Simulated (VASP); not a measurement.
Write the native input for VASP 6.6.1 that does the following.

| Property | Result |
| --- | --- |
| Task | single point |
| Functional | PBE |
| Potentials or basis | VASP PAW PBE potentials, release 64 (Li_sv, Br) |
| Cutoff | 750 eV |
| k mesh | 3 × 3 × 3 |
| Occupations | gaussian, width 0.01 eV |
| Spin | no spin polarisation |
| Dipole correction | no |
| Further INCAR settings | ALGO = Normal; EDIFF = 1e-06; NBANDS = 12 |

The structure of LiBr lies in POSCAR:

```
LiBr
1.0
    0.0000000000      2.7506500000      2.7506500000
    2.7506500000      0.0000000000      2.7506500000
    2.7506500000      2.7506500000      0.0000000000
Li Br
1 1
Direct
    0.0164314064      0.0022932175     -0.0004702450
    0.4985728642      0.4998008239      0.5000408435
```

One way to write it, as run:

INCAR

```
SYSTEM = LiBr
  PREC = Accurate
  ENCUT = 750
  EDIFF = 1E-6
  ISMEAR = 0
  SIGMA = 0.01
  LREAL = .FALSE.
  LASPH = .TRUE.
  NELM = 120
  ALGO = Normal
  ISIF = 2
  LWAVE = .FALSE.
  LCHARG = .TRUE.
  GGA = PE
  LELF = .TRUE.
  LVHAR = .TRUE.
  NBANDS = 12
  GGA_COMPAT = .FALSE.
```

KPOINTS

```
Automatic mesh
0
G
  3 3 3
  0 0 0
```

Potentials or basis: VASP PAW PBE potentials, release 64 (Li_sv, Br).

Run with:

```sh
$ cat potpaw_PBE.64/Li_sv/POTCAR potpaw_PBE.64/Br/POTCAR > POTCAR
$ mpirun -np 1 vasp_std > vasp.out
```

It gave:

| Item | Value |
| --- | --- |
| Pressure | 0.9 GPa |
| Largest force | 0.032 eV/Å |
| Band gap on the k mesh | 4.92 eV |

Caveat: the k points lie up to 0.66 Å⁻¹ apart.

It took 25 s on 1 thread of Intel Xeon 8259CL (shared host), peak memory 0.21 GiB.
